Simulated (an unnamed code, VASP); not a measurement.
# MoH3 in VASP and in the unnamed code

```xyz
8
Lattice="3.6108 0.0000 0.0000 0.0000 3.6108 0.0000 0.0000 0.0000 3.6108" Properties=species:S:1:pos:R:3 pbc="T T T"
H     0.9027    0.0000    1.8054
H     2.7081    0.0000    1.8054
H     0.0000    1.8054    0.9027
H     0.0000    1.8054    2.7081
H     1.8054    2.7081    0.0000
H     1.8054    0.9027    0.0000
Mo    0.0000    0.0000    0.0000
Mo    1.8054    1.8054    1.8054
```

Change from the starting cell: species swapped into the Nb3Os type (Pm-3n, No. 223).

Alike in both runs: functional PBE; k mesh 3 × 3 × 3; occupations gaussian, width 0.15 eV; no spin polarisation.

The unnamed code relaxed the structure, and its values are those at the end. VASP's run is a single point on that final structure, the one shown.

|  | VASP | unnamed code |
| --- | --- | --- |
| version | VASP 6.6.1 | unnamed code |
| potentials or method | VASP PAW PBE potentials, release 64 (H, Mo_sv), cutoff 500 eV | scalar-relativistic, plane waves, PAW |
| valence electrons in the cell | 34 | 34 |

```tsv
	VASP	unnamed code	unnamed code less VASP
gap on the k mesh at the Fermi level (eV)	none	none	-
pressure (GPa)	-0.1	-0.1	+0.03
```

A gap of «none» marks a metal or a gap that the smearing closes.

The k mesh is coarse, so the values compare programs but aren't converged.

Time and hardware:

- unnamed code: 5.3 s of wall time on 1 thread of an Arm Neoverse V2, started by `dft run input.yaml --threads 1 --pin off --max-ram 2560MiB --backend cpu --events-out ev --progress --plain --runs-dir out`.

Each time is that of a single run on a host shared with other jobs, which can slow it. The unnamed code's time covers its whole relaxation, of 7 steps. The unnamed code was a development build. These times show the scale of the cost.
